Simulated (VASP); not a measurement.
# Cd8H (P-3m1) in VASP: single point with PBE

Aim: the single point of Cd8H with PBE.

Program: VASP 6.6.1. These are calculated values, not measurements. Logs are shortened: lines on timing, memory, paths and dates and some standing lists are left out, and cuts for length are marked.

**1. The cell of the first run**

It takes space group P-3m1 (No. 164, trigonal). The conventional cell has a = 5.996 Å, b = 5.996 Å, c = 5.935 Å, α = 90.00°, β = 90.00°, γ = 120.00°. Within 3.0 Å of Cd (site symmetry m) lie 1 H at 2.28 Å and 6 Cd at 3.00 Å. Cd (site symmetry 3m) has 12 Cd at 3.00 to 3.44 Å and 3 H at 3.77 Å within 3.9 Å. Within 3.0 Å of H (site symmetry -3m) lie 6 Cd at 2.28 Å.

**2. Single point, PBE**

Contents of INCAR:

```
SYSTEM = Cd8H
ALGO = Normal
EDIFF = 1E-6
ENCUT = 500
GGA = PE
GGA_COMPAT = .FALSE.
ISIF = 2
ISMEAR = 0
LASPH = .TRUE.
LCHARG = .FALSE.
LREAL = .FALSE.
LWAVE = .FALSE.
NBANDS = 58
NELM = 120
PREC = Accurate
SIGMA = 0.1
```

Contents of KPOINTS:

```
k-points
0
G
  6 6 4
  0 0 0
```

Contents of POSCAR:

```
Cd8H
1.0
    5.9964038492      0.0000000000      0.0000000000
   -2.9982019246      5.1930380648      0.0000000000
    0.0000000000      0.0000000000      5.9348973756
Cd H
8 1
Direct
    0.1666666667      0.3333333333      0.2500000000
    0.1666666667      0.8333333333      0.2500000000
    0.6666666667      0.3333333333      0.2500000000
    0.6666666667      0.8333333333      0.2500000000
    0.3333333333      0.1666666667      0.7500000000
    0.3333333333      0.6666666667      0.7500000000
    0.8333333333      0.1666666667      0.7500000000
    0.8333333333      0.6666666667      0.7500000000
    0.0000000000      0.0000000000      0.5000000000
```

Potentials or basis: VASP PAW PBE potentials, release 64 (Cd, H).

Launch:

```bash
cat potpaw_PBE.64/Cd/POTCAR potpaw_PBE.64/H/POTCAR > POTCAR
mpirun -np 1 vasp_std > vasp.out
```

OUTCAR:

```text
SYSTEM = Cd8H
   EDIFF = 1E-6
   ENCUT = 500
   GGA = PE
   ISIF = 2
   ISMEAR = 0
   LASPH = .TRUE.
   LREAL = .FALSE.
   NELM = 120
   PREC = Accurate

 ion  position               nearest neighbor table
   1  0.167  0.333  0.250-   9 2.28   3 3.00   3 3.00   2 3.00   2 3.00   4 3.00   4 3.00   5 3.44
                             5 3.44   7 3.44   7 3.44   6 3.44   6 3.44
   2  0.167  0.833  0.250-   9 2.28   4 3.00   4 3.00   3 3.00   1 3.00   1 3.00   3 3.00   6 3.44
                             6 3.44   8 3.44   8 3.44   5 3.44   5 3.44
   3  0.667  0.333  0.250-   1 3.00   1 3.00   4 3.00   4 3.00   2 3.00   2 3.00   7 3.44   7 3.44
                             5 3.44   5 3.44   8 3.44   8 3.44
   4  0.667  0.833  0.250-   9 2.28   2 3.00   2 3.00   1 3.00   3 3.00   3 3.00   1 3.00   8 3.44
                             8 3.44   6 3.44   6 3.44   7 3.44   7 3.44
   5  0.333  0.167  0.750-   9 2.28   7 3.00   7 3.00   6 3.00   6 3.00   8 3.00   8 3.00   1 3.44
                             1 3.44   3 3.44   3 3.44   2 3.44   2 3.44
   6  0.333  0.667  0.750-   8 3.00   8 3.00   5 3.00   5 3.00   7 3.00   7 3.00   2 3.44   2 3.44
                             4 3.44   4 3.44   1 3.44   1 3.44
   7  0.833  0.167  0.750-   9 2.28   5 3.00   5 3.00   6 3.00   8 3.00   8 3.00   6 3.00   3 3.44
                             3 3.44   1 3.44   1 3.44   4 3.44   4 3.44
   8  0.833  0.667  0.750-   9 2.28   6 3.00   6 3.00   5 3.00   7 3.00   7 3.00   5 3.00   4 3.44
                             4 3.44   2 3.44   2 3.44   3 3.44   3 3.44
   9  0.000  0.000  0.500-   4 2.28   5 2.28   1 2.28   8 2.28   7 2.28   2 2.28

  LATTYP: Found a hexagonal cell.
 ALAT       =     5.9964038492
 C/A-ratio  =     0.9897427733

  Lattice vectors:

 A1 = (   5.9964038492,   0.0000000000,   0.0000000000)
 A2 = (  -2.9982019246,   5.1930380648,   0.0000000000)
 A3 = (   0.0000000000,   0.0000000000,   5.9348973756)

Analysis of symmetry for initial positions (statically):
=====================================================================
 Subroutine PRICEL returns:
 Original cell was already a primitive cell.

 Routine SETGRP: Setting up the symmetry group for a
 hexagonal supercell.

 Subroutine GETGRP returns: Found 12 space group operations
 (whereof 12 operations were pure point group operations)
 out of a pool of 24 trial point group operations.

The static configuration has the point symmetry D_3d.

Analysis of symmetry for dynamics (positions and initial velocities):
=====================================================================
 Subroutine PRICEL returns:
 Original cell was already a primitive cell.

 Routine SETGRP: Setting up the symmetry group for a
 hexagonal supercell.

 Subroutine GETGRP returns: Found 12 space group operations
[... 129 lines left out ...]
   EMIN   =  10.00;   EMAX   =-10.00  energy-range for DOS
   EFERMI =   0.00;   METHOD = LEGACY
   ISMEAR =     0;   SIGMA  =   0.10  broadening in eV -4-tet -1-fermi 0-gaus
   EFERMI_NEDOS =   21; number of points for ismear=-14 and -15
   IALGO  =     38    algorithm
   IMIX   =      4    mixing-type and parameters
     AMIX     =   0.40;   BMIX     =  1.00
     AMIX_MAG =   1.60;   BMIX_MAG =  1.00
  volume/ion in A,a.u.               =      20.53       138.57
  Fermi-wavevector in a.u.,A,eV,Ry     =   1.320556  2.495489 23.726773  1.743869
  Thomas-Fermi vector in A             =   2.450374
   LORBIT       =      0    0 simple, 1 ext, 2 COOP (PROOUT), +10 PAW based schemes
   GGA     = PE    functional components
   LHFCALC =     F    Hartree Fock is set to
   AEXX    =    0.0000 exact exchange contribution
   IVDW    =     0    specifies the selected vdW correction
   LEPSILON=     F    determine dielectric tensor
   LRPA    =     F    only Hartree local field effects (RPA)
 non-spin polarized calculation
 Gauss-broadening in eV      SIGMA  =   0.10
  energy-cutoff  :      500.00
  volume of cell :      184.81
 maximum number of plane-waves:      4713
 NGX is ok and might be reduce to    48

 number of electron      97.0000008 magnetization

 Free energy of the ion-electron system (eV)
  ---------------------------------------------------
  ext. energy  EPLUGINS =         0.00000000
  ---------------------------------------------------
  free energy    TOTEN  =        -8.05260976 eV

  energy without entropy =       -8.04442727  energy(sigma->0) =       -8.04851852

 E-fermi :   2.6493     XC(G=0): -10.7486

 val. band max:        2.6220977281   @ k =   0.0000   0.0000   0.5000
 cond. band min:       2.6752110361   @ k =   0.0000   0.0000   0.5000
 fundamental gap:      0.0531133080
 Fermi energy:         2.6493207737

 k-point     1 :       0.0000    0.0000    0.0000
  band No.  band energies     occupation
      1      -7.4650      2.00000
      2      -7.2533      2.00000
      3      -7.2533      2.00000
      4      -7.1534      2.00000
      5      -7.1125      2.00000
      6      -7.1125      2.00000
[... 1453 lines left out ...]
     57       7.3694      0.00000
     58       7.3694      0.00000

------------------------ aborting loop because EDIFF is reached ----------------------------------------

  FORCE on cell =-STRESS in cart. coord.  units (eV):
  Direction    XX          YY          ZZ          XY          YZ          ZX
  --------------------------------------------------------------------------------------
  -------------------------------------------------------------------------------------
  Total        1.6353197      1.6353197      3.5676937     -0.0000000     -0.0000000      0.0000000
  in kB       14.1771079     14.1771079     30.9294753     -0.0000000     -0.0000000      0.0000000
  external PRESSURE =      19.7612304 kB  Pullay stress =       0.0000000 kB

 VOLUME and BASIS-vectors are now :
 -----------------------------------------------------------------------------
  energy-cutoff  :      500.00
  volume of cell :      184.81
      direct lattice vectors                 reciprocal lattice vectors
     5.996403849  0.000000000  0.000000000     0.166766620  0.096282753  0.000000000
    -2.998201925  5.193038065  0.000000000     0.000000000  0.192565505  0.000000000
     0.000000000  0.000000000  5.934897376     0.000000000  0.000000000  0.168494910

 POSITION                                       TOTAL-FORCE (eV/Angst)
 -----------------------------------------------------------------------------------
      0.00000      1.73101      1.48372        -0.000000      0.183418     -0.214180
     -1.49910      4.32753      1.48372         0.158844     -0.091709     -0.214180
      2.99820      1.73101      1.48372        -0.000000      0.000000     -0.015253
      1.49910      4.32753      1.48372        -0.158844     -0.091709     -0.214180
      1.49910      0.86551      4.45117         0.158844      0.091709      0.214180
     -0.00000      3.46203      4.45117        -0.000000      0.000000      0.015253
      4.49730      0.86551      4.45117        -0.158844      0.091709      0.214180
      2.99820      3.46203      4.45117         0.000000     -0.183418      0.214180
      0.00000      0.00000      2.96745        -0.000000      0.000000     -0.000000
 -----------------------------------------------------------------------------------
    total drift:                               -0.000000      0.000000     -0.000000

  FREE ENERGIE OF THE ION-ELECTRON SYSTEM (eV)
  ---------------------------------------------------
  free  energy   TOTEN  =        -8.0526097637 eV

  energy  without entropy=       -8.0444272668  energy(sigma->0) =       -8.04851852
```

Wall time 4.5 min (1 thread of Intel Xeon 8481C, shared host); peak memory 0.4 GiB.

What came out:

```yaml
Free_energy: -8.0526 eV
Pressure: 2.0 GPa
Largest_force: 0.282 eV/Å
Band_gap_on_the_k_mesh: zero (an odd number of electrons rules out a gap without spin polarisation)
```

Forces in eV/Å, atoms in the order of the input:
```
Cd   0.000  0.183 -0.214
Cd   0.159 -0.092 -0.214
Cd   0.000  0.000 -0.015
Cd  -0.159 -0.092 -0.214
Cd   0.159  0.092  0.214
Cd   0.000  0.000  0.015
Cd  -0.159  0.092  0.214
Cd   0.000 -0.183  0.214
H    0.000  0.000  0.000
```

Levels at points of the mesh, in eV from the Fermi level:
| k point | band 46 | band 47 | band 48 | band 49 | band 50 | band 51 | band 52 | band 53 |
| --- | --- | --- | --- | --- | --- | --- | --- | --- |
| (0.00, 0.00, 0.00) | -2.07 | -1.77 | -1.77 | -1.65 | 1.32 | 1.58 | 1.58 | 2.16 |
| (0.50, 0.00, 0.00) | -2.50 | -1.97 | -0.96 | 0.34 | 0.42 | 1.25 | 2.18 | 2.52 |
| (0.00, 0.00, 0.50) | -1.44 | -1.36 | -1.36 | -0.35 | -0.08 | -0.08 | -0.03 | 0.03 |
| (0.50, 0.00, 0.50) | -2.40 | -2.29 | -2.25 | 1.39 | 3.52 | 3.74 | 3.78 | 3.82 |

The gap in the log of VASP goes by the Fermi energy; the results here count the filled bands.